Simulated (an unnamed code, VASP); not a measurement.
**Be2WN3: VASP beside the unnamed code**

```
Be W N
1.0
     2.12970   -4.22470    0.00000
     2.12970    4.22470    0.00000
     0.00000    0.00000    2.90694
Be W N
2 1 3
Direct
  0.64023 0.35977 0.50000
  0.35977 0.64023 0.50000
  0.00000 0.00000 0.00000
  0.50000 0.50000 0.00000
  0.83299 0.16701 0.50000
  0.16701 0.83299 0.50000
```

Change from the starting cell: species swapped into the Li2PrO3 type (Cmmm, No. 65).

Alike in both runs: functional PBE; k mesh 3 × 3 × 4; occupations gaussian, width 0.15 eV; no spin polarisation.

The unnamed code relaxed the structure, and its values are those at the end. VASP's run is a single point on that final structure, the one shown.

|  | VASP | unnamed code |
| --- | --- | --- |
| version | VASP 6.6.1 | unnamed code |
| potentials or method | VASP PAW PBE potentials, release 64 (Be, W_sv, N), cutoff 600 eV | scalar-relativistic, plane waves, PAW |
| valence electrons in the cell | 33 | 33 |

|  | VASP | unnamed code | unnamed code less VASP |
| --- | --- | --- | --- |
| gap on the k mesh at the Fermi level (eV) | none | none | - |
| pressure (GPa) | 0.6 | 0.0 | -0.61 |
| rms of the force components (eV/Å) | 0.027 | 0.007 | -0.0201 |

A gap of «none» marks a metal or a gap that the smearing closes. With one functional, cell and mesh, what is left measures potentials, basis and numerics.

The k mesh is coarse, so the values compare programs but aren't converged. Neither program's run includes spin-orbit coupling.

Run times:

|  | VASP | unnamed code |
| --- | --- | --- |
| wall time | not given | 30 s |
| run on | 1 core | 1 thread |
| processor | Intel Xeon 8259CL | Intel Xeon at 2.5 GHz (Skylake/Cascade Lake) |
| launch command | `mpirun -np 1 vasp_std > vasp.out` | `dft run input.yaml --threads 1 --pin off --max-ram 2560MiB --backend cpu --events-out ev --progress --plain --runs-dir out` |

Each time is that of a single run on a host shared with other jobs, which can slow it. The unnamed code's time covers its whole relaxation, of 7 steps. The unnamed code was a development build. These times show the scale of the cost.
